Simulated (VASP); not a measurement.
# TiAl (P-6m2) in VASP: notebook, part 2 of 2

VASP 6.6.1. Earlier steps stand in the parts before.

## Step 3: Single point, r2SCAN (strain +0.0150 x Voigt [0, 0, 1, 0, 0, 0])

POSCAR

```
TiAl
1.0
    2.8685970543      0.0000000000      0.0000000000
   -1.4342985271      2.4842779222      0.0000000000
    0.0000000000      0.0000000000      4.7033755784
Ti Al
1 1
Direct
    0.0000000000      0.0000000000      0.0000000000
    0.3333333333      0.6666666667      0.5000000000
```

INCAR.step1

```
  PREC = Accurate
  ENCUT = 520
  ISMEAR = 0
  SIGMA = 0.15
  LREAL = F
  LASPH = T
  NELM = 80
  NBANDS = 14
  GGA = PE
  ALGO = Normal
  EDIFF = 1E-4
  LWAVE = T
  LCHARG = F
```

INCAR.step2

```
  PREC = Accurate
  ENCUT = 520
  EDIFF = 1E-6
  ISMEAR = 0
  SIGMA = 0.15
  LREAL = F
  LASPH = T
  NELM = 80
  ALGO = Normal
  ISIF = 2
  LWAVE = F
  LCHARG = F
  METAGGA = R2SCAN
  LMIXTAU = T
  NBANDS = 14
  ISTART = 1
```

KPOINTS

```
regular mesh
0
Gamma
  24 24 14
```

Potentials or basis: VASP PAW PBE potentials, release 64 (Ti_sv, Al).

Command:

```
$ cat potpaw_PBE.64/Ti_sv/POTCAR potpaw_PBE.64/Al/POTCAR > POTCAR
$ cp INCAR.step1 INCAR
$ mpirun -np 1 vasp_std > vasp.out
$ cp INCAR.step2 INCAR
$ mpirun -np 1 vasp_std > vasp.out
```

OUTCAR:

```text
PREC = Accurate
   ENCUT = 520
   EDIFF = 1E-6
   ISMEAR = 0
   LREAL = F
   LASPH = T
   NELM = 80
   ISIF = 2
   METAGGA = R2SCAN
   ISTART = 1

 ion  position               nearest neighbor table
   1  0.000  0.000  0.000-   2 2.88   2 2.88   2 2.88   2 2.88   2 2.88   2 2.88
   2  0.333  0.667  0.500-   1 2.88   1 2.88   1 2.88   1 2.88   1 2.88   1 2.88

  LATTYP: Found a hexagonal cell.
 ALAT       =     2.8685970543
 C/A-ratio  =     1.6396083135

  Lattice vectors:

 A1 = (   2.8685970543,   0.0000000000,   0.0000000000)
 A2 = (  -1.4342985271,   2.4842779222,   0.0000000000)
 A3 = (   0.0000000000,   0.0000000000,   4.7033755784)

Analysis of symmetry for initial positions (statically):
=====================================================================
 Subroutine PRICEL returns:
 Original cell was already a primitive cell.

 Routine SETGRP: Setting up the symmetry group for a
 hexagonal supercell.

 Subroutine GETGRP returns: Found 12 space group operations
 (whereof 12 operations were pure point group operations)
 out of a pool of 24 trial point group operations.

[... 176 lines left out ...]
      5      -1.6555      2.00000
      6       5.3318      2.00000
      7       5.6498      2.00000
      8       9.2080      0.00000
      9       9.2080      0.00000
     10      10.8390      0.00000
     11      10.8390      0.00000
     12      11.8984      0.00000
     13      21.4473      0.00000
     14      21.4473      0.00000
[... 377 lines left out ...]
      1     -50.9944      2.00000
      2     -26.5327      2.00000
      3     -26.2703      2.00000
      4     -26.0816      2.00000
      5       3.7454      2.00000
      6       4.9957      2.00000
      7       6.2681      2.00000
      8       6.8071      2.00000
      9      10.0390      0.00000
     10      11.7296      0.00000
     11      12.0415      0.00000
     12      12.1289      0.00000
     13      13.4548      0.00000
     14      15.7076      0.00000

 [... further k-points ...]

------------------------ aborting loop because EDIFF is reached ----------------------------------------

  FORCE on cell =-STRESS in cart. coord.  units (eV):
  Direction    XX          YY          ZZ          XY          YZ          ZX
  --------------------------------------------------------------------------------------
  -------------------------------------------------------------------------------------
  Total       -0.1729852     -0.1729852     -0.7358809     -0.0000000      0.0000000      0.0000000
  in kB       -8.2687543     -8.2687543    -35.1753760     -0.0000000      0.0000000      0.0000000
  external PRESSURE =     -17.2376282 kB  Pullay stress =       0.0000000 kB

 VOLUME and BASIS-vectors are now :
 -----------------------------------------------------------------------------
  energy-cutoff  :      520.00
  volume of cell :       33.52
      direct lattice vectors                 reciprocal lattice vectors
     2.868597054  0.000000000  0.000000000     0.348602464  0.201265726  0.000000000
    -1.434298527  2.484277922  0.000000000     0.000000000  0.402531452  0.000000000
     0.000000000  0.000000000  4.703375578     0.000000000  0.000000000  0.212613257

 POSITION                                       TOTAL-FORCE (eV/Angst)
 -----------------------------------------------------------------------------------
      0.00000      0.00000      0.00000        -0.000000      0.000000      0.000000
     -0.00000      1.65619      2.35169         0.000000     -0.000000      0.000000
 -----------------------------------------------------------------------------------
    total drift:                               -0.000001      0.000001      0.000000

  FREE ENERGIE OF THE ION-ELECTRON SYSTEM (eV)
  ---------------------------------------------------
  free  energy   TOTEN  =       -20.2425516258 eV

  energy  without entropy=      -20.2160938748  energy(sigma->0) =      -20.22932275
```

OSZICAR.step1:

```text
N       E                     dE             d eps       ncg     rms          rms(c)
DAV:   1     0.990181385698E+02    0.99018E+02   -0.71065E+03 13676   0.108E+03
DAV:   2    -0.773887349791E+01   -0.10676E+03   -0.10268E+03 14108   0.297E+02
DAV:   3    -0.134481232448E+02   -0.57092E+01   -0.55830E+01 20864   0.655E+01
DAV:   4    -0.136115052577E+02   -0.16338E+00   -0.16317E+00 15292   0.996E+00
DAV:   5    -0.136180104883E+02   -0.65052E-02   -0.65046E-02 20854   0.186E+00    0.913E+00
DAV:   6    -0.124083778686E+02    0.12096E+01   -0.60762E+00 15548   0.299E+01    0.380E+00
DAV:   7    -0.121209435497E+02    0.28743E+00   -0.78627E-01 15022   0.101E+01    0.197E+00
DAV:   8    -0.120991803954E+02    0.21763E-01   -0.17303E-01 15506   0.478E+00    0.849E-01
DAV:   9    -0.120976382406E+02    0.15422E-02   -0.56235E-02 15004   0.333E+00    0.452E-01
DAV:  10    -0.120941762309E+02    0.34620E-02   -0.93582E-03 15176   0.124E+00    0.571E-02
DAV:  11    -0.120942521947E+02   -0.75964E-04   -0.82796E-04 18426   0.269E-01
   1 F= -.12094252E+02 E0= -.12079620E+02  d E =-.292651E-01
```

It took 10 min on 1 thread of Intel Xeon 8259CL, shared host; peak memory 0.36 GiB.

What came out:

| Quantity | Value |
| --- | --- |
| Free energy | -20.2426 eV |
| Pressure | -1.7 GPa |
| Band gap on the k mesh | zero (an odd number of electrons rules out a gap without spin polarisation) |

Caveat: the cell differs from its parent crystal (strain +0.0150 x Voigt [0, 0, 1, 0, 0, 0]); the PAW data sets were made with another functional, which shifts forces and pressure a little.

## Step 4: Single point, r2SCAN (strain +0.0200 x Voigt [0, 0, 1, 0, 0, 0])

Edit POSCAR of step 3 so:

```diff
@@ -4,3 +4,3 @@
    -1.4342985271      2.4842779222      0.0000000000
-    0.0000000000      0.0000000000      4.7033755784
+    0.0000000000      0.0000000000      4.7265449162
 Ti Al
```

INCAR.step1

```
SYSTEM = TiAl
PREC = Accurate
ENCUT = 520
ISMEAR = 0
SIGMA = 0.15
LREAL = .FALSE.
LASPH = .TRUE.
NELM = 60
NBANDS = 14
GGA = PE
ALGO = Normal
EDIFF = 1E-4
LWAVE = .TRUE.
LCHARG = .FALSE.
```

INCAR.step2

```
SYSTEM = TiAl
PREC = Accurate
ENCUT = 520
EDIFF = 1E-7
ISMEAR = 0
SIGMA = 0.15
LREAL = .FALSE.
LASPH = .TRUE.
NELM = 60
ALGO = Normal
ISIF = 2
LWAVE = .FALSE.
LCHARG = .FALSE.
METAGGA = R2SCAN
LMIXTAU = .TRUE.
NBANDS = 14
ISTART = 1
```

KPOINTS

```
regular mesh
0
G
  24 24 14
  0 0 0
```

Command:

```
$ cat potpaw_PBE.64/Ti_sv/POTCAR potpaw_PBE.64/Al/POTCAR > POTCAR
$ cp INCAR.step1 INCAR
$ mpirun -np 1 vasp_std > vasp.out
$ cp INCAR.step2 INCAR
$ mpirun -np 1 vasp_std > vasp.out
```

Run time: 12 min. Hardware: 1 thread of Intel Xeon 8259CL, shared host; peak memory 0.36 GiB.

Results (log left out):

```
Free energy            : -20.2384 eV
Pressure               : -2.3 GPa
Band gap on the k mesh : zero (an odd number of electrons rules out a gap without spin polarisation)
```

Stress tensor (GPa, compression positive):
```
-1.13  0.00  0.00
 0.00 -1.13  0.00
 0.00  0.00 -4.61
```

Levels at points of the mesh, in eV from the Fermi level:
```csv
k point,band 4,band 5,band 6,band 7,band 8,band 9,band 10,band 11,band 12,band 13
"(0.00, 0.00, 0.00)",-33.73,-9.42,-2.47,-2.17,1.42,1.42,3.06,3.06,4.03,13.68
"(0.50, 0.00, 0.00)",-33.87,-3.88,-2.97,-1.53,-1.01,2.37,4.17,4.18,4.20,5.48
"(0.00, 0.00, 0.50)",-33.73,-8.53,-5.63,-0.48,1.43,1.43,2.99,2.99,6.89,11.22
"(0.50, 0.00, 0.50)",-33.87,-3.77,-2.57,-1.89,0.40,1.03,2.18,3.13,4.17,6.76
```

Caveat: the cell differs from its parent crystal (strain +0.0200 x Voigt [0, 0, 1, 0, 0, 0]); the PAW data sets were made with another functional, which shifts forces and pressure a little.

## Step 5: Overview

| cell | gap on the mesh (eV) | pressure (GPa) |
| --- | --- | --- |
| a = 2.869, b = 2.869, c = 4.657 Å, angles 90.0, 90.0, 120.0°, 2 atoms | none | -0.5 |
| a = 2.869, b = 2.869, c = 4.703 Å, angles 90.0, 90.0, 120.0°, 2 atoms | none | -1.7 |
| a = 2.869, b = 2.869, c = 4.727 Å, angles 90.0, 90.0, 120.0°, 2 atoms | none | -2.3 |

Alike in all rows: task single point; level r2SCAN; potentials or basis VASP PAW PBE potentials, release 64 (Ti_sv, Al); no spin polarisation; k mesh 24 × 24 × 14; cutoff (eV) 520; smearing gaussian 0.15 eV.

Caveats: the PAW data sets were made with another functional, which shifts forces and pressure a little.

Total energies depend on the potentials used, so only differences within one code and one set of settings carry meaning.
